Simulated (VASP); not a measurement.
Na2H:

```
Na H
1.0
     0.00000    2.63122    3.16474
     2.38298    0.00000    3.16474
     2.38298    2.63122    0.00000
Na H
2 1
Direct
  0.51673 0.98327 0.98327
  0.98327 0.51673 0.51673
  0.00000 0.00000 0.00000
```

The cell was generated, and may not be a known phase.

```yaml
Program: VASP 6.6.1
Task: relaxation of cell and atoms
Functional: PBE
Potentials_or_basis: VASP PAW PBE potentials, release 64 (Na_sv, H)
Cutoff: 1130 eV
k_mesh: 6 × 6 × 6
Occupations: gaussian, width 0.1 eV
Spin: no spin polarisation
```

At the start: pressure 18.2 GPa; volume 13.23 Å³/atom.

How do energy, volume and symmetry change on relaxing?

Over 11 steps the energy falls by 493.2 meV/atom and the volume is 22.65 Å³/atom (+71.2 %); space group F222 (No. 22, to 0.1 Å) before, I4/mmm (No. 139, to 0.1 Å).

The path:
| step | energy change (eV) | largest force (eV/Å) | pressure (GPa) | volume (Å³) |
| --- | --- | --- | --- | --- |
| 1 | 0.0000 | 0.6182 | 18.24 | 39.69 |
| 2 | -0.8725 | 0.2845 | 7.62 | 48.91 |
| 3 | -1.3090 | 0.0842 | 2.27 | 60.65 |
| 4 | -1.0318 | 0.0886 | -6.77 | 88.94 |
| 5 | -1.3939 | 0.0019 | 0.75 | 66.47 |
| 6 | -1.4144 | 0.0336 | -0.53 | 71.59 |
| 7 | -1.4564 | 0.0265 | -0.64 | 71.23 |
| 8 | -1.4721 | 0.0209 | -0.84 | 70.74 |
| 9 | -1.4721 | 0.0216 | -0.84 | 70.78 |
| 10 | -1.4792 | 0.0184 | -0.19 | 68.63 |
| 11 | -1.4796 | 0.0171 | 0.03 | 67.94 |

Final structure:
```
Na H
1.0
     0.00000    3.22105    3.25385
     3.24092    0.00000    3.25385
     3.24092    3.22105    0.00000
Na H
2 1
Cartesian
  0.0092 1.6105 1.6269
  3.2318 1.6105 1.6269
  0.0000 0.0000 0.0000
```

Caveat: the volume moved by over 15 % at a fixed basis, so the end points are rough.

The PBE cell relaxation behind this (3 atoms in its input) needed 17 min of wall time on one MPI rank of Intel Xeon Platinum 8259CL (Skylake/Cascade Lake). Command: `mpirun -np 1 vasp_std > vasp.out`. The host was shared with other jobs, which can slow a run.
